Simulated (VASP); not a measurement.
# SrVO3 (Pm-3m) in VASP: notebook, part 2 of 2

VASP 6.6.1.

### Step 3. Single point, PBE (11.52 Å³/atom)

This run uses another cell than the first one, of 11.52 Å³/atom.

File INCAR:

```
SYSTEM = SrVO3
PREC = Accurate
ENCUT = 600
EDIFF = 1E-6
ISMEAR = 0
SIGMA = 0.05
LREAL = .FALSE.
LASPH = .TRUE.
NELM = 120
ALGO = Normal
ISIF = 2
LWAVE = .FALSE.
LCHARG = .TRUE.
GGA = PE
LELF = .TRUE.
LVHAR = .TRUE.
NBANDS = 28
GGA_COMPAT = .FALSE.
```

File KPOINTS:

```
Automatic mesh
0
G
  8 8 8
  0 0 0
```

File POSCAR:

```
SrVO3
1.0
    3.8618182155      0.0000000000      0.0000000000
    0.0000000000      3.8618182155      0.0000000000
    0.0000000000      0.0000000000      3.8618182155
Sr V O
1 1 3
Direct
    0.5000000000      0.5000000000      0.5000000000
    0.0000000000      0.0000000000      0.0000000000
    0.5000000000      0.0000000000      0.0000000000
    0.0000000000      0.5000000000      0.0000000000
    0.0000000000      0.0000000000      0.5000000000
```

Potentials or basis: VASP PAW PBE potentials, release 64 (Sr_sv, V_sv, O).

Command:

```sh
$ cat potpaw_PBE.64/Sr_sv/POTCAR potpaw_PBE.64/V_sv/POTCAR potpaw_PBE.64/O/POTCAR > POTCAR
$ mpirun -np 1 vasp_std > vasp.out
```

OUTCAR:

```text
SYSTEM = SrVO3
   PREC = Accurate
   ENCUT = 600
   EDIFF = 1E-6
   ISMEAR = 0
   LREAL = .FALSE.
   LASPH = .TRUE.
   NELM = 120
   ISIF = 2
   GGA = PE

 ion  position               nearest neighbor table
   1  0.500  0.500  0.500-   3 2.73   4 2.73   5 2.73   3 2.73   4 2.73   3 2.73   5 2.73   3 2.73
                             4 2.73   5 2.73   4 2.73   5 2.73   2 3.34   2 3.34   2 3.34   2 3.34
   2  0.000  0.000  0.000-   3 1.93   4 1.93   5 1.93   5 1.93   4 1.93   3 1.93   1 3.34   1 3.34
                             1 3.34   1 3.34   1 3.34   1 3.34   1 3.34   1 3.34
   3  0.500  0.000  0.000-   2 1.93   2 1.93   1 2.73   1 2.73   1 2.73   1 2.73
   4  0.000  0.500  0.000-   2 1.93   2 1.93   1 2.73   1 2.73   1 2.73   1 2.73
   5  0.000  0.000  0.500-   2 1.93   2 1.93   1 2.73   1 2.73   1 2.73   1 2.73

  LATTYP: Found a simple cubic cell.
 ALAT       =     3.8618182155

  Lattice vectors:

 A1 = (   3.8618182155,   0.0000000000,   0.0000000000)
 A2 = (   0.0000000000,   3.8618182155,   0.0000000000)
 A3 = (   0.0000000000,   0.0000000000,   3.8618182155)

Analysis of symmetry for initial positions (statically):
=====================================================================
 Subroutine PRICEL returns:
 Original cell was already a primitive cell.

 Routine SETGRP: Setting up the symmetry group for a
 simple cubic supercell.

 Subroutine GETGRP returns: Found 48 space group operations
 (whereof 48 operations were pure point group operations)
 out of a pool of 48 trial point group operations.

The static configuration has the point symmetry O_h .

Analysis of symmetry for dynamics (positions and initial velocities):
=====================================================================
 Subroutine PRICEL returns:
 Original cell was already a primitive cell.

 Routine SETGRP: Setting up the symmetry group for a
 simple cubic supercell.

 Subroutine GETGRP returns: Found 48 space group operations
 (whereof 48 operations were pure point group operations)
 out of a pool of 48 trial point group operations.

The dynamic configuration has the point symmetry O_h .

 Subroutine INISYM returns: Found 48 space group operations
 (whereof 48 operations are pure point group operations),
 and found     1 'primitive' translations

----------------------------------------------------------------------------------------

                                     Primitive cell

  volume of cell :      57.5938

  direct lattice vectors                    reciprocal lattice vectors
     3.861818216  0.000000000  0.000000000     0.258945384  0.000000000  0.000000000
     0.000000000  3.861818216  0.000000000     0.000000000  0.258945384  0.000000000
     0.000000000  0.000000000  3.861818216     0.000000000  0.000000000  0.258945384

  length of vectors
     3.861818216  3.861818216  3.861818216     0.258945384  0.258945384  0.258945384

  position of ions in fractional coordinates (direct lattice)
     0.500000000  0.500000000  0.500000000
     0.000000000  0.000000000  0.000000000
     0.500000000  0.000000000  0.000000000
     0.000000000  0.500000000  0.000000000
     0.000000000  0.000000000  0.500000000

  ion indices of the primitive-cell ions
   primitive index   ion index
[... 20 lines left out ...]

  Length of vectors
     0.032368173  0.032368173  0.032368173

  Shift w.r.t. Gamma in fractional coordinates (k-lattice)
     0.000000000  0.000000000  0.000000000

 Subroutine IBZKPT returns following result:
 ===========================================

 Found     35 irreducible k-points:

 Following reciprocal coordinates:
            Coordinates               Weight
  0.000000  0.000000  0.000000      1.000000
  0.125000  0.000000  0.000000      6.000000
  0.250000  0.000000  0.000000      6.000000
  0.375000  0.000000  0.000000      6.000000
  0.500000  0.000000  0.000000      3.000000
  0.125000  0.125000  0.000000     12.000000
[... 16 lines left out ...]
  0.375000  0.375000  0.125000     24.000000
  0.500000  0.375000  0.125000     24.000000
 [... further k-points ...]
   k-points           NKPTS =     35   k-points in BZ     NKDIM =     35   number of bands    NBANDS=     28
   number of dos      NEDOS =    301   number of ions     NIONS =      5
   total plane-waves  NPLWV =  32768
   dimension x,y,z NGX =    32 NGY =   32 NGZ =   32
   dimension x,y,z NGXF=    64 NGYF=   64 NGZF=   64
   ions per type =               1   1   3
   NGX,Y,Z   is equivalent  to a cutoff of  13.78, 13.78, 13.78 a.u.
   NGXF,Y,Z  is equivalent  to a cutoff of  27.55, 27.55, 27.55 a.u.
 SYSTEM =  SrVO3
   PREC   = accura    normal or accurate (medium, high low for compatibility)
   ISTART =      0    job   : 0-new  1-cont  2-samecut
   ICHARG =      2    charge: 1-file 2-atom 10-const
   ISPIN  =      1    spin polarized calculation?
   LNONCOLLINEAR =      F non collinear calculations
   LSORBIT =      F    spin-orbit coupling
   LASPH  =      T    aspherical Exc in radial PAW
   ENCUT  =  600.0 eV  44.10 Ry    6.64 a.u.   7.71  7.71  7.71*2*pi/ulx,y,z
   NELM   =    120;   NELMIN=  2; NELMDL= -5     # of ELM steps
   EDIFF  = 0.1E-05   stopping-criterion for ELM
   LREAL  =      F    real-space projection
[... 7 lines left out ...]
   TEBEG  =    0.0;   TEEND  =   0.0 temperature during run
   PSTRESS=    0.0 pullay stress
   NELECT =      41.0000    total number of electrons
   NUPDOWN=      -1.0000    fix difference up-down
   EMIN   =  10.00;   EMAX   =-10.00  energy-range for DOS
   EFERMI =   0.00;   METHOD = LEGACY
   ISMEAR =     0;   SIGMA  =   0.05  broadening in eV -4-tet -1-fermi 0-gaus
   EFERMI_NEDOS =   21; number of points for ismear=-14 and -15
   IALGO  =     38    algorithm
   IMIX   =      4    mixing-type and parameters
     AMIX     =   0.40;   BMIX     =  1.00
     AMIX_MAG =   1.60;   BMIX_MAG =  1.00
  volume/ion in A,a.u.               =      11.52        77.73
  Fermi-wavevector in a.u.,A,eV,Ry     =   1.461765  2.762336 29.072351  2.136758
  Thomas-Fermi vector in A             =   2.578058
   LORBIT       =      0    0 simple, 1 ext, 2 COOP (PROOUT), +10 PAW based schemes
   GGA     = PE    functional components
   LHFCALC =     F    Hartree Fock is set to
   AEXX    =    0.0000 exact exchange contribution
   IVDW    =     0    specifies the selected vdW correction
   LEPSILON=     F    determine dielectric tensor
   LRPA    =     F    only Hartree local field effects (RPA)
 non-spin polarized calculation
 Gauss-broadening in eV      SIGMA  =   0.05
  energy-cutoff  :      600.00
  volume of cell :       57.59
 maximum number of plane-waves:      1937
 NGX is ok and might be reduce to    32

 number of electron      40.9999990 magnetization

 Free energy of the ion-electron system (eV)
  ---------------------------------------------------
  ext. energy  EPLUGINS =         0.00000000
  ---------------------------------------------------
  free energy    TOTEN  =       -39.28423972 eV

  energy without entropy =      -39.27909874  energy(sigma->0) =      -39.28166923

 E-fermi :   6.2709     XC(G=0): -11.4858

 val. band max:        6.2179234483   @ k =   0.2500   0.2500   0.0000
 cond. band min:       6.2793083440   @ k =   0.2500   0.0000   0.0000
 fundamental gap:      0.0613848956
 Fermi energy:         6.2708600751

 k-point     1 :       0.0000    0.0000    0.0000
  band No.  band energies     occupation
      1     -59.7429      2.00000
      2     -33.5697      2.00000
      3     -33.5697      2.00000
      4     -33.5697      2.00000
      5     -28.4480      2.00000
      6     -13.5415      2.00000
[... 733 lines left out ...]
     27      12.6036      0.00000
     28      13.1603      0.00000

 [... further k-points ...]

------------------------ aborting loop because EDIFF is reached ----------------------------------------

  FORCE on cell =-STRESS in cart. coord.  units (eV):
  Direction    XX          YY          ZZ          XY          YZ          ZX
  --------------------------------------------------------------------------------------
  -------------------------------------------------------------------------------------
  Total        0.0410577      0.0410577      0.0410577      0.0000000     -0.0000000      0.0000000
  in kB        1.1421667      1.1421667      1.1421667      0.0000000     -0.0000000      0.0000000
  external PRESSURE =       1.1421667 kB  Pullay stress =       0.0000000 kB

 VOLUME and BASIS-vectors are now :
 -----------------------------------------------------------------------------
  energy-cutoff  :      600.00
  volume of cell :       57.59
      direct lattice vectors                 reciprocal lattice vectors
     3.861818216  0.000000000  0.000000000     0.258945384  0.000000000  0.000000000
     0.000000000  3.861818216  0.000000000     0.000000000  0.258945384  0.000000000
     0.000000000  0.000000000  3.861818216     0.000000000  0.000000000  0.258945384

 POSITION                                       TOTAL-FORCE (eV/Angst)
 -----------------------------------------------------------------------------------
      1.93091      1.93091      1.93091         0.000000      0.000000      0.000000
      0.00000      0.00000      0.00000         0.000000      0.000000      0.000000
      1.93091      0.00000      0.00000         0.000000      0.000000      0.000000
      0.00000      1.93091      0.00000         0.000000      0.000000      0.000000
      0.00000      0.00000      1.93091         0.000000      0.000000      0.000000
 -----------------------------------------------------------------------------------
    total drift:                                0.000000      0.000000     -0.000000

  FREE ENERGIE OF THE ION-ELECTRON SYSTEM (eV)
  ---------------------------------------------------
  free  energy   TOTEN  =       -39.2842397238 eV

  energy  without entropy=      -39.2790987374  energy(sigma->0) =      -39.28166923
```

OSZICAR:

```text
N       E                     dE             d eps       ncg     rms          rms(c)
DAV:   1     0.421371565119E+03    0.42137E+03   -0.23616E+04  1960   0.168E+03
DAV:   2    -0.205237356157E+02   -0.44190E+03   -0.42781E+03  2232   0.451E+02
DAV:   3    -0.488208214499E+02   -0.28297E+02   -0.28099E+02  2424   0.117E+02
DAV:   4    -0.498245817708E+02   -0.10038E+01   -0.10008E+01  3308   0.157E+01
DAV:   5    -0.498386093966E+02   -0.14028E-01   -0.14023E-01  2472   0.136E+00    0.364E+01
DAV:   6    -0.410333754892E+02    0.88052E+01   -0.73374E+01  2220   0.638E+01    0.182E+01
DAV:   7    -0.400372402238E+02    0.99614E+00   -0.25906E+01  2128   0.466E+01    0.170E+01
DAV:   8    -0.393438672301E+02    0.69337E+00   -0.19760E+00  2348   0.123E+01    0.685E+00
DAV:   9    -0.393360391837E+02    0.78280E-02   -0.70624E-01  2520   0.704E+00    0.242E+00
DAV:  10    -0.392844323580E+02    0.51607E-01   -0.25707E-01  2156   0.499E+00    0.577E-01
DAV:  11    -0.392875857099E+02   -0.31534E-02   -0.25361E-02  2344   0.145E+00    0.687E-01
DAV:  12    -0.392842234164E+02    0.33623E-02   -0.12311E-02  2256   0.108E+00    0.532E-02
DAV:  13    -0.392842632701E+02   -0.39854E-04   -0.62633E-04  2188   0.161E-01    0.419E-02
DAV:  14    -0.392842415011E+02    0.21769E-04   -0.42499E-05  2780   0.492E-02    0.152E-02
DAV:  15    -0.392842427205E+02   -0.12193E-05   -0.43322E-05  2508   0.508E-02    0.155E-02
DAV:  16    -0.392842398136E+02    0.29069E-05   -0.86641E-06  2068   0.265E-02    0.366E-03
DAV:  17    -0.392842397238E+02    0.89780E-07   -0.77524E-07  1200   0.564E-03
   1 F= -.39284240E+02 E0= -.39281669E+02  d E =-.514099E-02
```

stdout:

```text
POSCAR found type information on POSCAR SrV O
 POSCAR found :  3 types and       5 ions
 scaLAPACK will be used
 LDA part: xc-table for (Slater+PW92), standard interpolation
 POSCAR, INCAR and KPOINTS ok, starting setup
 FFT: planning ... GRIDC
 FFT: planning ... GRID_SOFT
 FFT: planning ... GRID
 WAVECAR not read
 entering main loop
```

Run time: 52 s. Hardware: 1 thread of Intel Xeon (Emerald Rapids), shared host; peak memory 0.22 GiB.

Results:

```
Free energy            : -39.2842 eV
Pressure               : 0.1 GPa
Band gap on the k mesh : zero (an odd number of electrons rules out a gap without spin polarisation)
```

Caveat: an odd number of electrons without spin polarisation forces a metal; a magnetic or distorted state may lie lower; the run has no spin polarisation; semilocal functionals often make such compounds metallic where correlation or magnetic order opens a gap, which also shifts bond lengths. With open d or f shells a metallic result of PBE can be an artefact of self-interaction; +U or a hybrid may open a gap.

The gap in the log of VASP goes by the Fermi energy; the results here count the filled bands.